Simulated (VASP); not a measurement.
# AlAu (R3m) in VASP: further runs, part 3 of 3

VASP 6.6.1.

## 5. Electric field gradients, r2SCAN (shortest bond scaled by 0.64)

File POSCAR:

```
AlAu
1.0
    3.2239420000      0.0000000000      0.0000000000
    0.0000000000      3.2239420000      0.0000000000
    0.0000000000      0.0000000000      3.2239420000
Al Au
1 1
Direct
   -0.0900000000     -0.0900000000     -0.0900000000
    0.5900000000      0.5900000000      0.5900000000
```

File INCAR.step1:

```
  PREC = Accurate
  ENCUT = 520
  ISMEAR = -1
  SIGMA = 0.05
  LREAL = F
  LASPH = T
  NELM = 100
  NBANDS = 14
  GGA = PE
  ALGO = Normal
  EDIFF = 1E-4
  LWAVE = T
  LCHARG = F
```

File INCAR.step2:

```
  PREC = Accurate
  ENCUT = 520
  EDIFF = 1E-8
  ISMEAR = -1
  SIGMA = 0.05
  LREAL = F
  LASPH = T
  NELM = 100
  ALGO = Normal
  ISIF = 2
  LWAVE = F
  LCHARG = F
  METAGGA = R2SCAN
  LMIXTAU = T
  LEFG = T
  NBANDS = 14
  ISTART = 1
```

File KPOINTS:

```
Automatic mesh
0
Gamma
  9 9 9
```

Potentials or basis: VASP PAW PBE potentials, release 64 (Al, Au).

Started as:

```bash
> cat potpaw_PBE.64/Al/POTCAR potpaw_PBE.64/Au/POTCAR > POTCAR
> cp INCAR.step1 INCAR
> mpirun -np 1 vasp_std > vasp.out
> cp INCAR.step2 INCAR
> mpirun -np 1 vasp_std > vasp.out
```

OUTCAR:

```text
PREC = Accurate
   ENCUT = 520
   EDIFF = 1E-8
   ISMEAR = -1
   LREAL = F
   LASPH = T
   NELM = 100
   ISIF = 2
   METAGGA = R2SCAN
   ISTART = 1

 ion  position               nearest neighbor table
   1  0.910  0.910  0.910-   2 1.79   2 2.63   2 2.63   2 2.63   2 3.27   2 3.27   2 3.27
   2  0.590  0.590  0.590-   1 1.79   1 2.63   1 2.63   1 2.63   1 3.27   1 3.27   1 3.27

  LATTYP: Found a simple cubic cell.
 ALAT       =     3.2239420000

  Lattice vectors:

 A1 = (   3.2239420000,   0.0000000000,   0.0000000000)
 A2 = (   0.0000000000,   3.2239420000,   0.0000000000)
 A3 = (   0.0000000000,   0.0000000000,   3.2239420000)

Analysis of symmetry for initial positions (statically):
=====================================================================
 Subroutine PRICEL returns:
 Original cell was already a primitive cell.

 Routine SETGRP: Setting up the symmetry group for a
 simple cubic supercell.

[... 594 lines left out ...]
  energy-cutoff  :      520.00
  volume of cell :       33.51
      direct lattice vectors                 reciprocal lattice vectors
     3.223942000  0.000000000  0.000000000     0.310179277  0.000000000  0.000000000
     0.000000000  3.223942000  0.000000000     0.000000000  0.310179277  0.000000000
     0.000000000  0.000000000  3.223942000     0.000000000  0.000000000  0.310179277

 POSITION                                       TOTAL-FORCE (eV/Angst)
 -----------------------------------------------------------------------------------
      2.93379      2.93379      2.93379        11.210400     11.210400     11.210400
      1.90213      1.90213      1.90213       -11.210400    -11.210400    -11.210400
 -----------------------------------------------------------------------------------
    total drift:                               -0.000104     -0.000104     -0.000104

  FREE ENERGIE OF THE ION-ELECTRON SYSTEM (eV)
  ---------------------------------------------------
  free  energy   TOTEN  =       -53.2486482815 eV

  energy  without entropy=      -53.2430746635  energy(sigma->0) =      -53.24586147

 Electric field gradients (V/A^2)
---------------------------------------------------------------------
 ion       V_xx      V_yy      V_zz      V_xy      V_xz      V_yz
---------------------------------------------------------------------
   1      -0.000    -0.000     0.000   -29.955   -29.955   -29.955
   2       0.000     0.000    -0.000    30.638    30.638    30.638
---------------------------------------------------------------------

 Electric field gradients after diagonalization (V/A^2)
 (convention: |V_zz| > |V_xx| > |V_yy|)
----------------------------------------------------------------------
 ion       V_xx      V_yy      V_zz     asymmetry (V_yy - V_xx)/ V_zz
----------------------------------------------------------------------
   1      29.955    29.955   -59.910       0.000
   2     -30.638   -30.638    61.276       0.000
----------------------------------------------------------------------

           NMR quadrupolar parameters

 Cq : quadrupolar parameter    Cq=e*Q*V_zz/h
 eta: asymmetry parameters     (V_yy - V_xx)/ V_zz
 Q  : nuclear electric quadrupole moment in mb (millibarn)
----------------------------------------------------------------------
 ion       Cq(MHz)       eta       Q (mb)
----------------------------------------------------------------------
   1      -0.145       0.000       1.000
   2       0.148       0.000       1.000
----------------------------------------------------------------------
```

OUTCAR.step1:

```text
PREC = Accurate
   ENCUT = 520
   ISMEAR = -1
   LREAL = F
   LASPH = T
   NELM = 100
[... 626 lines left out ...]
 -----------------------------------------------------------------------------------
      2.93379      2.93379      2.93379        11.370355     11.370355     11.370355
      1.90213      1.90213      1.90213       -11.370355    -11.370355    -11.370355
 -----------------------------------------------------------------------------------
    total drift:                                0.000862      0.000862      0.000862

  FREE ENERGIE OF THE ION-ELECTRON SYSTEM (eV)
  ---------------------------------------------------
  free  energy   TOTEN  =        -2.8034305642 eV

  energy  without entropy=       -2.7969126819  energy(sigma->0) =       -2.80017162
```

OSZICAR.step1:

```text
N       E                     dE             d eps       ncg     rms          rms(c)
DAV:   1     0.623247194924E+02    0.62325E+02   -0.65412E+03  2380   0.890E+02
DAV:   2    -0.249642535695E+01   -0.64821E+02   -0.60477E+02  2890   0.184E+02
DAV:   3    -0.376814315719E+01   -0.12717E+01   -0.12694E+01  3016   0.252E+01
DAV:   4    -0.377693294398E+01   -0.87898E-02   -0.87893E-02  2872   0.249E+00
DAV:   5    -0.377706705103E+01   -0.13411E-03   -0.13411E-03  3088   0.317E-01    0.909E+00
DAV:   6    -0.290415133572E+01    0.87292E+00   -0.22198E+00  2542   0.128E+01    0.467E+00
DAV:   7    -0.282248994865E+01    0.81661E-01   -0.16707E-01  2938   0.260E+00    0.215E+00
DAV:   8    -0.280484835611E+01    0.17642E-01   -0.10786E-02  2908   0.655E-01    0.579E-01
DAV:   9    -0.280344247129E+01    0.14059E-02   -0.14274E-03  2728   0.231E-01    0.120E-01
DAV:  10    -0.280343056420E+01    0.11907E-04   -0.11147E-04  1858   0.736E-02
   1 F= -.28034306E+01 E0= -.28001716E+01  d E =-.651788E-02
```

Wall time 43 s (1 thread of Intel Xeon 6975P-C (Granite Rapids), shared host); peak memory 0.17 GiB.

Results:

| Property | Result |
| --- | --- |
| Free energy | -53.2486 eV |
| Pressure | 60.1 GPa |
| Largest force | 19.417 eV/Å |
| Band gap on the k mesh | zero (band 7 reaches 13.21 eV, above the bottom of band 8 at 7.95 eV) |

Forces on the atoms (eV/Å):
```
Al   11.210  11.210  11.210
Au  -11.210 -11.210 -11.210
```

Electric field gradients, principal values (V/Å²):
| atom | least | middle | greatest (by size) |
| --- | --- | --- | --- |
| 1 Al | 29.955 | 29.955 | -59.910 |
| 2 Au | -30.638 | -30.638 | 61.276 |

Caveat: the cell differs from its parent crystal (shortest bond scaled by 0.64); without QUAD_EFG the Cq values of the log hold for a quadrupole moment of 1 mb, not for the nuclei; the PAW data sets were made with another functional, which shifts forces and pressure a little; spin-orbit coupling is left out, which moves the levels of the heavy elements.

## 6. Electric field gradients, r2SCAN (shortest bond scaled by 0.64)

POSCAR is that of step 5.

File INCAR.step1:

```
SYSTEM = AlAu
ALGO     = Normal         ! electronic algorithm
EDIFF    = 1E-4           ! SCF threshold, eV
ENCUT    = 520            ! plane-wave cutoff, eV
GGA      = PE             ! functional
ISMEAR   = -1             ! smearing method
LASPH    = .True.         ! aspherical terms in the spheres
LCHARG   = .False.        ! write CHGCAR
LREAL    = .False.        ! projectors in reciprocal space
LWAVE    = .True.         ! write WAVECAR
NBANDS   = 14             ! bands
NELM     = 80             ! most SCF steps
PREC     = Accurate       ! precision mode
SIGMA    = 0.05           ! smearing width, eV
```

File INCAR.step2:

```
SYSTEM = AlAu
ALGO     = Normal         ! electronic algorithm
EDIFF    = 1E-8           ! SCF threshold, eV
ENCUT    = 520            ! plane-wave cutoff, eV
ISIF     = 2              ! what is computed and relaxed
ISMEAR   = -1             ! smearing method
ISTART   = 1            
LASPH    = .True.         ! aspherical terms in the spheres
LCHARG   = .False.        ! write CHGCAR
LEFG     = .True.       
LMIXTAU  = .True.       
LREAL    = .False.        ! projectors in reciprocal space
LWAVE    = .False.        ! write WAVECAR
METAGGA  = R2SCAN         ! meta-GGA
NBANDS   = 14             ! bands
NELM     = 80             ! most SCF steps
PREC     = Accurate       ! precision mode
SIGMA    = 0.05           ! smearing width, eV
```

File KPOINTS:

```
k-points
0
Gamma
  9 9 9
  0 0 0
```

Potentials or basis: VASP PAW PBE potentials, release 64 (Al, Au).

Started as:

```bash
> cat potpaw_PBE.64/Al/POTCAR potpaw_PBE.64/Au/POTCAR > POTCAR
> cp INCAR.step1 INCAR
> mpirun -np 1 vasp_std > vasp.out
> cp INCAR.step2 INCAR
> mpirun -np 1 vasp_std > vasp.out
```

OUTCAR:

```text
SYSTEM = AlAu
   EDIFF = 1E-8
   ENCUT = 520
   ISIF = 2
   ISMEAR = -1
   ISTART = 1
   LASPH = .True.
   LREAL = .False.
   METAGGA = R2SCAN
   NELM = 80
   PREC = Accurate

 ion  position               nearest neighbor table
   1  0.910  0.910  0.910-   2 1.79   2 2.63   2 2.63   2 2.63   2 3.27   2 3.27   2 3.27
   2  0.590  0.590  0.590-   1 1.79   1 2.63   1 2.63   1 2.63   1 3.27   1 3.27   1 3.27

  LATTYP: Found a simple cubic cell.
 ALAT       =     3.2239420000

  Lattice vectors:

 A1 = (   3.2239420000,   0.0000000000,   0.0000000000)
 A2 = (   0.0000000000,   3.2239420000,   0.0000000000)
 A3 = (   0.0000000000,   0.0000000000,   3.2239420000)

Analysis of symmetry for initial positions (statically):
=====================================================================
 Subroutine PRICEL returns:
 Original cell was already a primitive cell.

 Routine SETGRP: Setting up the symmetry group for a
 simple cubic supercell.

 Subroutine GETGRP returns: Found  6 space group operations
 (whereof  6 operations were pure point group operations)
 out of a pool of 48 trial point group operations.

The static configuration has the point symmetry C_3v.

Analysis of symmetry for dynamics (positions and initial velocities):
=====================================================================
 Subroutine PRICEL returns:
 Original cell was already a primitive cell.

 Routine SETGRP: Setting up the symmetry group for a
 simple cubic supercell.

 Subroutine GETGRP returns: Found  6 space group operations
 (whereof  6 operations were pure point group operations)
 out of a pool of 48 trial point group operations.

The dynamic configuration has the point symmetry C_3v.

 Subroutine INISYM returns: Found  6 space group operations
[... 544 lines left out ...]
      1       0.5012      2.00000
      2       1.0871      2.00000
      3       2.4078      2.00000
      4       2.6319      2.00000
      5       3.9764      2.00000
      6       5.2181      2.00000
      7       6.4779      2.00000
      8       8.5198      2.00000
      9      10.8642      0.00000
     10      18.1334      0.00000
     11      19.6329      0.00000
     12      20.8885      0.00000
     13      22.3340      0.00000
     14      23.0823      0.00000

 [... further k-points ...]
[... 5 lines left out ...]
  --------------------------------------------------------------------------------------
  -------------------------------------------------------------------------------------
  Total       12.5677918     12.5677918     12.5677918     11.9404035     11.9404035     11.9404035
  in kB      600.9078820    600.9078820    600.9078820    570.9103621    570.9103621    570.9103621
  external PRESSURE =     600.9078820 kB  Pullay stress =       0.0000000 kB

 VOLUME and BASIS-vectors are now :
 -----------------------------------------------------------------------------
  energy-cutoff  :      520.00
  volume of cell :       33.51
      direct lattice vectors                 reciprocal lattice vectors
     3.223942000  0.000000000  0.000000000     0.310179277  0.000000000  0.000000000
     0.000000000  3.223942000  0.000000000     0.000000000  0.310179277  0.000000000
     0.000000000  0.000000000  3.223942000     0.000000000  0.000000000  0.310179277

 POSITION                                       TOTAL-FORCE (eV/Angst)
 -----------------------------------------------------------------------------------
      2.93379      2.93379      2.93379        11.210400     11.210400     11.210400
      1.90213      1.90213      1.90213       -11.210400    -11.210400    -11.210400
 -----------------------------------------------------------------------------------
    total drift:                               -0.000104     -0.000104     -0.000104

  FREE ENERGIE OF THE ION-ELECTRON SYSTEM (eV)
  ---------------------------------------------------
  free  energy   TOTEN  =       -53.2486482815 eV

  energy  without entropy=      -53.2430746635  energy(sigma->0) =      -53.24586147

 Electric field gradients (V/A^2)
---------------------------------------------------------------------
 ion       V_xx      V_yy      V_zz      V_xy      V_xz      V_yz
---------------------------------------------------------------------
   1      -0.000    -0.000     0.000   -29.955   -29.955   -29.955
   2       0.000     0.000    -0.000    30.638    30.638    30.638
---------------------------------------------------------------------

 Electric field gradients after diagonalization (V/A^2)
 (convention: |V_zz| > |V_xx| > |V_yy|)
----------------------------------------------------------------------
 ion       V_xx      V_yy      V_zz     asymmetry (V_yy - V_xx)/ V_zz
----------------------------------------------------------------------
   1      29.955    29.955   -59.910       0.000
   2     -30.638   -30.638    61.276       0.000
----------------------------------------------------------------------

           NMR quadrupolar parameters

 Cq : quadrupolar parameter    Cq=e*Q*V_zz/h
 eta: asymmetry parameters     (V_yy - V_xx)/ V_zz
 Q  : nuclear electric quadrupole moment in mb (millibarn)
----------------------------------------------------------------------
 ion       Cq(MHz)       eta       Q (mb)
----------------------------------------------------------------------
   1      -0.145       0.000       1.000
   2       0.148       0.000       1.000
----------------------------------------------------------------------
```

OSZICAR.step1:

```text
N       E                     dE             d eps       ncg     rms          rms(c)
DAV:   1     0.623247194924E+02    0.62325E+02   -0.65412E+03  2380   0.890E+02
DAV:   2    -0.249642535695E+01   -0.64821E+02   -0.60477E+02  2890   0.184E+02
DAV:   3    -0.376814315719E+01   -0.12717E+01   -0.12694E+01  3016   0.252E+01
DAV:   4    -0.377693294398E+01   -0.87898E-02   -0.87893E-02  2872   0.249E+00
DAV:   5    -0.377706705103E+01   -0.13411E-03   -0.13411E-03  3088   0.317E-01    0.909E+00
DAV:   6    -0.290415133572E+01    0.87292E+00   -0.22198E+00  2542   0.128E+01    0.467E+00
DAV:   7    -0.282248994865E+01    0.81661E-01   -0.16707E-01  2938   0.260E+00    0.215E+00
DAV:   8    -0.280484835611E+01    0.17642E-01   -0.10786E-02  2908   0.655E-01    0.579E-01
DAV:   9    -0.280344247129E+01    0.14059E-02   -0.14274E-03  2728   0.231E-01    0.120E-01
DAV:  10    -0.280343056420E+01    0.11907E-04   -0.11147E-04  1858   0.736E-02
   1 F= -.28034306E+01 E0= -.28001716E+01  d E =-.651788E-02
```

Run time: 45 s. Hardware: 1 thread of Intel Xeon 6975P-C (Granite Rapids), shared host; peak memory 0.17 GiB.

Results:

```
Free energy            : -53.2486 eV
Pressure               : 60.1 GPa
Largest force          : 19.417 eV/Å
Band gap on the k mesh : zero (band 7 reaches 13.21 eV, above the bottom of band 8 at 7.95 eV)
```

Forces in eV/Å, atoms in the order of the input:
```
Al   11.210  11.210  11.210
Au  -11.210 -11.210 -11.210
```

Electric field gradients, principal values (V/Å²):
| atom | least | middle | greatest (by size) |
| --- | --- | --- | --- |
| 1 Al | 29.955 | 29.955 | -59.910 |
| 2 Au | -30.638 | -30.638 | 61.276 |

Caveat: the cell differs from its parent crystal (shortest bond scaled by 0.64); without QUAD_EFG the Cq values of the log hold for a quadrupole moment of 1 mb, not for the nuclei; the PAW data sets were made with another functional, which shifts forces and pressure a little; spin-orbit coupling is left out, which moves the levels of the heavy elements.
